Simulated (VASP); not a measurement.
**Al: single point with PBE**

The system is Al.

```xyz
1
Lattice="0.0000 2.0204 2.0204 2.0204 0.0000 2.0204 2.0204 2.0204 0.0000" Properties=species:S:1:pos:R:3 pbc="T T T"
Al    0.0000    0.0000    0.0000
```

```
Program             : VASP 6.6.1
Task                : single point
Functional          : PBE
Potentials or basis : VASP PAW PBE potentials, release 64 (Al)
Cutoff              : 500 eV
k mesh              : 18 × 18 × 18
Occupations         : gaussian, width 0.1 eV
Spin                : no spin polarisation
```

The pressure is 0.0 GPa and the band gap on the k mesh is zero (an odd number of electrons rules out a gap without spin polarisation).

Levels at points of the mesh, in eV from the Fermi level:
| k point | band 1 | band 2 | band 3 | band 4 |
| --- | --- | --- | --- | --- |
| (0.00, 0.00, 0.00) | -11.13 | 12.63 | 12.63 | 12.63 |
| (0.50, 0.00, 0.00) | -4.59 | -4.37 | 11.42 | 11.42 |
| (0.50, 0.50, 0.00) | -2.92 | -1.59 | 5.27 | 5.60 |

Run time: 12 s on 1 thread of Intel Xeon 8481C, on a shared host, peak memory 0.14 GiB.
